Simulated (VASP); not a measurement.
Wanted: the native input for a VASP 6.6.1 run.

* Task: single point
* Functional: r2SCAN
* Potentials or basis: VASP PAW PBE potentials, release 64 (Mn_pv, O)
* Cutoff: 520 eV
* k mesh: 14 × 14 × 14
* Occupations: gaussian, width 0.05 eV
* Spin: no spin polarisation
* Dipole correction: no
* Further INCAR settings: ALGO = Normal; EDIFF = 1e-07; NBANDS = 16

MnO:

```xyz
2
Lattice="0.0000 2.2252 2.2252 2.2252 0.0000 2.2252 2.2252 2.2252 0.0000" Properties=species:S:1:pos:R:3 pbc="T T T"
Mn    0.0000    0.0000    0.0000
O     2.2252    2.2252    2.2252
```

The input as run:

POSCAR

```
MnO
1.0
    0.0000000000      2.2252395987      2.2252395987
    2.2252395987      0.0000000000      2.2252395987
    2.2252395987      2.2252395987      0.0000000000
Mn O
1 1
Direct
    0.0000000000      0.0000000000      0.0000000000
    0.5000000000      0.5000000000      0.5000000000
```

INCAR.step1

```
PREC     = Accurate       # precision mode
ENCUT    = 520            # plane-wave cutoff, eV
ISMEAR   = 0              # smearing method
SIGMA    = 0.05           # smearing width, eV
LREAL    = F              # projectors in reciprocal space
LASPH    = T              # aspherical terms in the spheres
NELM     = 100            # most SCF steps
NBANDS   = 16             # bands
GGA      = PE             # functional
ALGO     = Normal         # electronic algorithm
EDIFF    = 1E-4           # SCF threshold, eV
LWAVE    = T              # write WAVECAR
LCHARG   = F              # write CHGCAR
```

INCAR.step2

```
PREC     = Accurate       # precision mode
ENCUT    = 520            # plane-wave cutoff, eV
EDIFF    = 1E-7           # SCF threshold, eV
ISMEAR   = 0              # smearing method
SIGMA    = 0.05           # smearing width, eV
LREAL    = F              # projectors in reciprocal space
LASPH    = T              # aspherical terms in the spheres
NELM     = 100            # most SCF steps
ALGO     = Normal         # electronic algorithm
ISIF     = 2              # what is computed and relaxed
LWAVE    = F              # write WAVECAR
LCHARG   = F              # write CHGCAR
METAGGA  = R2SCAN         # meta-GGA
LMIXTAU  = T            
NBANDS   = 16             # bands
ISTART   = 1
```

KPOINTS

```
regular mesh
0
Gamma
  14 14 14
```

Potentials or basis: VASP PAW PBE potentials, release 64 (Mn_pv, O).

Launch:

```bash
$ cat potpaw_PBE.64/Mn_pv/POTCAR potpaw_PBE.64/O/POTCAR > POTCAR
$ cp INCAR.step1 INCAR
$ mpirun -np 1 vasp_std > vasp.out
$ cp INCAR.step2 INCAR
$ mpirun -np 1 vasp_std > vasp.out
```

It gave:

```json
{"Pressure": "-36.7 GPa", "Band gap on the k mesh": "zero (an odd number of electrons rules out a gap without spin polarisation)"}
```

Caveat: the cell stands under tension; the PAW data sets were made with another functional, which shifts forces and pressure a little; an odd number of electrons without spin polarisation forces a metal; a magnetic or distorted state may lie lower; the run has no spin polarisation; semilocal functionals often make such compounds metallic where correlation or magnetic order opens a gap, which also shifts bond lengths.

It took 3.2 min on 1 thread of Intel Xeon 8259CL, on a shared host, peak memory 0.17 GiB.
